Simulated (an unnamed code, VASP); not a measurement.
LiY: VASP beside the unnamed code

Contents of INCAR:

```
PREC = Accurate
ENCUT = 600
EDIFF = 1E-7
ISMEAR = 0
SIGMA = 0.1
LREAL = F
LASPH = T
NELM = 100
ALGO = Fast
ISIF = 3
LWAVE = F
LCHARG = F
GGA = PE
IBRION = 2
NSW = 100
EDIFFG = -0.01
```

KPOINTS

```
regular mesh
0
Gamma
  16 16 16
```

File POSCAR:

```
LiY
1.0
    3.7179228284      0.0000000000      0.0000000000
    0.0000000000      3.7179228284      0.0000000000
    0.0000000000      0.0000000000      3.7179228284
Li Y
1 1
Direct
    0.0000000000      0.0000000000      0.0000000000
    0.5000000000      0.5000000000      0.5000000000
```

Input for the unnamed code:

```yaml
crystal:
  lattice:
    - [3.7179228284, 0.0, 0.0]
    - [0.0, 3.7179228284, 0.0]
    - [0.0, 0.0, 3.7179228284]
  atoms:
    - { symbol: Li, position: [0.0, 0.0, 0.0] }
    - { symbol: "Y", position: [0.5, 0.5, 0.5] }
basis:
  ecutwfc: 420
kpoints:
  mp_grid: { grid: [16, 16, 16] }
hamiltonian:
  xc: pbe
scf:
  occupations: { method: gaussian, width: 0.1 }
output:
  forces: true
  stress: true
  eigenvalues: true
relax:
  adjacent_minimum: "off"
  f_tol: 0.01
  max_steps: 80
  cell: { stress_tol: 0.05 }
```

Alike in both runs: task relaxation of cell and atoms; functional PBE; k mesh 16 × 16 × 16; occupations gaussian, width 0.1 eV; no spin polarisation.

|  | VASP | unnamed code |
| --- | --- | --- |
| version | VASP 6.6.1 | unnamed code |
| potentials or method | VASP PAW PBE potentials, release 64 (Li_sv, Y_sv) | scalar-relativistic, plane waves, PAW |
| plane-wave cutoff (eV) | 600 | 420 |
| valence electrons in the cell | 14 | 14 |

The unnamed code gave:

| Quantity | Value |
| --- | --- |
| gap on the k mesh at the Fermi level, each at its own relaxed structure (eV) | none |
| relaxed volume (Å³/atom) | 25.85 |
| relaxed length of the cell vector where the two differ most in proportion (Å) | 3.725 |

Problem. Estimate VASP's values.

Solution. gap on the k mesh at the Fermi level, each at its own relaxed structure (eV): none; relaxed volume (Å³/atom): 25.74; relaxed length of the cell vector where the two differ most in proportion (Å): 3.720.

A gap of «none» marks a metal or a gap that the smearing closes.

Noted on VASP's run: the cutoff is under 1.25 times that of the potentials, so the pressure is a little rough.

Cost of the runs:

|  | VASP | unnamed code |
| --- | --- | --- |
| wall time | not given | 8.4 s |
| run on | 1 core | 1 thread |
| processor | Intel Xeon 6975P-C (Granite Rapids) | Intel Xeon 6975P-C (Granite Rapids) |
| launch command | `mpirun -np 1 vasp_std > vasp.out` | `dft run input.yaml --threads 1 --pin off --max-ram 2560MiB --backend cpu --events-out ev --progress --plain --runs-dir out` |

Each run was timed once on a shared host, so it is rough. The unnamed code's time covers its whole relaxation, of 3 steps. The unnamed code was a development build. These times show the scale of the cost.
